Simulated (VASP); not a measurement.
CdSnO2, 4 atoms in the cell. Symmetry: P4/mmm, No. 123, tetragonal system. Conventional cell: a = 4.365 Å, b = 4.365 Å, c = 3.069 Å, α = 90.00°, β = 90.00°, γ = 90.00°. Cd (site symmetry 4/mmm) has 8 O at 2.67 Å and 2 Cd at 3.07 Å and 8 Sn at 3.45 Å within 3.5 Å. Within 2.9 Å of Sn (site symmetry 4/mmm) lie 4 O at 2.18 Å. Within 2.9 Å of O (site symmetry mmm) lie 2 Sn at 2.18 Å and 4 Cd at 2.67 Å. 

- Program: VASP 6.6.1
- Task: single point
- Functional: PBE
- Potentials or basis: VASP PAW PBE potentials, release 64 (Cd, Sn_d, O)
- Cutoff: 600 eV
- k mesh: 3 × 3 × 4
- Occupations: gaussian, width 0.15 eV
- Spin: no spin polarisation
- Dipole correction: no
- Further INCAR settings: ALGO = Normal; EDIFF = 1e-06; NBANDS = 27

Potentials or basis: VASP PAW PBE potentials, release 64 (Cd, Sn_d, O).

Launch:

```console
$ cat potpaw_PBE.64/Cd/POTCAR potpaw_PBE.64/Sn_d/POTCAR potpaw_PBE.64/O/POTCAR > POTCAR
$ mpirun -np 1 vasp_std > vasp.out
```

Hardware: 1 thread of Intel(R) Xeon(R) Platinum 8559C (Emerald Rapids), with other jobs on the host.

Task: Estimate the wall time of this run.

Result: Run time: 10 s on 1 thread of Intel(R) Xeon(R) Platinum 8559C (Emerald Rapids), with other jobs on the host, peak memory 0.19 GiB. Counts: scf iterations 13, k points 9.
